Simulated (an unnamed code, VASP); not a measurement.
## Two plane-wave programs on Lu2AlN3

Contents of INCAR:

```
SYSTEM = Lu2AlN3
PREC = Accurate
ENCUT = 600
EDIFF = 1E-6
ISMEAR = 0
SIGMA = 0.1
LREAL = .FALSE.
LASPH = .TRUE.
NELM = 80
ALGO = Normal
ISIF = 3
LWAVE = .FALSE.
LCHARG = .FALSE.
GGA = PE
IBRION = 2
NSW = 90
EDIFFG = -0.04
```

KPOINTS

```
regular mesh
0
G
  3 3 4
  0 0 0
```

The input POSCAR:

```
Lu2AlN3
1.0
    5.8135405100      0.0000000000      0.0000000000
   -2.9067702600      5.0346737700      0.0000000000
    0.0000000000      0.0000000000      3.8941570600
Lu Al N
2 1 3
Direct
    0.3333333300      0.6666666700      0.5000000000
    0.6666666700      0.3333333300      0.5000000000
    0.0000000000      0.0000000000      0.0000000000
    0.3333333300      0.6666666700      0.0000000000
    0.6666666700      0.3333333300      0.0000000000
    0.0000000000      0.0000000000      0.5000000000
```

Input for the unnamed code:

```yaml
crystal:
  lattice:
    - [5.81354051, 0.0, 0.0]
    - [-2.90677026, 5.03467377, 0.0]
    - [0.0, 0.0, 3.89415706]
  atoms:
    - { symbol: Lu, position: [0.33333333, 0.66666667, 0.5] }
    - { symbol: Lu, position: [0.66666667, 0.33333333, 0.5] }
    - { symbol: Al, position: [0.0, 0.0, 0.0] }
    - { symbol: "N", position: [0.33333333, 0.66666667, 0.0] }
    - { symbol: "N", position: [0.66666667, 0.33333333, 0.0] }
    - { symbol: "N", position: [0.0, 0.0, 0.5] }
basis:
  ecutwfc: 420
kpoints:
  mp_grid: { grid: [3, 3, 4] }
hamiltonian:
  xc: pbe
scf:
  occupations: { method: gaussian, width: 0.1 }
  lower_state_search: "off"
output:
  forces: true
  stress: true
  eigenvalues: true
relax:
  adjacent_minimum: "off"
  f_tol: 0.04
  max_steps: 70
  cell: { stress_tol: 0.4 }
```

Alike in both runs: task relaxation of cell and atoms; functional PBE; k mesh 3 × 3 × 4; occupations gaussian, width 0.1 eV; no spin polarisation.

|  | VASP | unnamed code |
| --- | --- | --- |
| version | VASP 6.6.1 | unnamed code |
| potentials or method | VASP PAW PBE potentials, release 64 (Lu, Al, N), cutoff 600 eV | scalar-relativistic, plane waves, PAW |
| valence electrons in the cell | 68 | 68 |

|  | VASP | unnamed code | unnamed code less VASP |
| --- | --- | --- | --- |
| gap on the k mesh at the Fermi level, each at its own relaxed structure (eV) | none | none | - |
| relaxed volume (Å³/atom) | 14.53 | 14.52 | -0.011 |
| relaxed cell length with the largest relative difference (Å) | 4.174 | 4.154 | -0.0193 |

A gap of «none» marks a metal or a gap that the smearing closes.

The k mesh is coarse, so the values compare programs but aren't converged. Neither program's run includes spin-orbit coupling. Noted on VASP's run: the volume moved by over 15 %.

Time and hardware:

- unnamed code: 36 s of wall time on 1 thread of an Arm Neoverse V1, started by `dft run input.yaml --threads 1 --pin off --max-ram 2560MiB --backend cpu --events-out ev --progress --plain --runs-dir out`.

Each run was timed once on a host shared with other jobs, which can slow it. The unnamed code's time covers its whole relaxation, of 8 steps. The unnamed code was a development build.
